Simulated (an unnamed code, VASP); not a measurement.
## One calculation of BiTe4, two programs

```
Bi Te
1.0
    -2.75754    2.75754    5.21381
     2.75754   -2.75754    5.21381
     2.75754    2.75754   -5.21381
Bi Te
1 4
Direct
  0.00000 0.00000 0.00000
  0.24500 0.24500 0.00000
  0.75500 0.75500 0.00000
  0.50000 0.00000 0.50000
  0.00000 0.50000 0.50000
```

Change from the starting cell: species swapped into the PbF4 type (I4/mmm, No. 139).

Alike in both runs: task single point; functional PBE; k mesh 4 × 4 × 4; occupations gaussian, width 0.1 eV; no spin polarisation.

|  | VASP | unnamed code |
| --- | --- | --- |
| version | VASP 6.6.1 | unnamed code |
| potentials or method | VASP PAW PBE potentials, release 64 (Bi_d, Te) | scalar-relativistic, plane waves, PAW |
| plane-wave cutoff (eV) | 520 | 420 |
| valence electrons in the cell | 39 | 79 |

|  | VASP | unnamed code | unnamed code less VASP |
| --- | --- | --- | --- |
| gap on the k mesh at the Fermi level (eV) | none | none | - |
| pressure (GPa) | 15.0 | 14.9 | -0.06 |
| traceless stress, the component that is largest in VASP (GPa) | 4.85 | 4.85 | -0.001 |
| rms of the force components (eV/Å) | 1.718 | 1.717 | -0.0005 |

Atom by atom the forces differ by 0.000 eV/Å (rms over components). A gap of «none» marks a metal or a gap that the smearing closes. With one functional, cell and mesh, what is left measures potentials, basis and numerics. VASP's potentials hold 39 valence electrons a cell and the unnamed code's 79, so a difference there can come from the potentials and not from the codes.

The k mesh is coarse, so the values compare programs but aren't converged. Spin-orbit coupling is off throughout.

Time and hardware:

- unnamed code: 14 s of wall time on 1 thread of an Intel Xeon at 2.5 GHz (Skylake/Cascade Lake), started by `dft run input.yaml --threads 1 --pin off --max-ram 2560MiB --backend cpu --events-out ev --progress --plain --runs-dir out`.

Each run was timed once on a shared host, so it is rough. A run may also have computed things that aren't shown. The unnamed code was a development build. These times show the scale of the cost.
